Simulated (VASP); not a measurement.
Input of a VASP 6.6.1 run:

The input INCAR:

```
ALGO = Normal
DIPOL = 0.5 0.5 0.502
EDIFF = 1E-6
ENCUT = 520
GGA = PE
GGA_COMPAT = F
IDIPOL = 3
ISIF = 2
ISMEAR = 0
LASPH = T
LCHARG = F
LDIPOL = T
LREAL = F
LWAVE = F
NBANDS = 49
NELM = 120
NELMDL = -8
PREC = Accurate
SIGMA = 0.1
```

The input KPOINTS:

```
k-points
0
Gamma
  9 9 1
```

File POSCAR:

```
W5CO
1.0
    3.1543602814      0.0000000000      0.0000000000
    0.0000000000      3.1543602814      0.0000000000
    0.0000000000      0.0000000000     26.4587205627
W C O
5 1 1
Direct
    0.5000000000      0.5000000000      0.3212551408
    0.0000000000      0.0000000000      0.3808642265
    0.5000000000      0.5000000000      0.4399595166
    0.0000000000      0.0000000000      0.5011039059
    0.5000000000      0.5000000000      0.5571859228
    0.5000000000      0.5000000000      0.6342447062
    0.5000000000      0.5000000000      0.6778041171
```

Potentials or basis: VASP PAW PBE potentials, release 64 (W_sv, C, O).

Command:

```console
$ cat potpaw_PBE.64/W_sv/POTCAR potpaw_PBE.64/C/POTCAR potpaw_PBE.64/O/POTCAR > POTCAR
$ mpirun -np 1 vasp_std > vasp.out
```

(1) Predict the band gap on the k mesh.

(2) Estimate the largest force.

Results:

(1) zero (bands 40 and 41 overlap by 0.85 eV).

(2) 1.586 eV/Å.

Caveat: spin-orbit coupling is left out, which moves the levels of the heavy elements.

Time and hardware: the PBE single point behind this (7 atoms in its input) took 6.6 min of wall time on one MPI rank of Intel Xeon (Emerald Rapids). The host was shared with other jobs, which can slow a run.
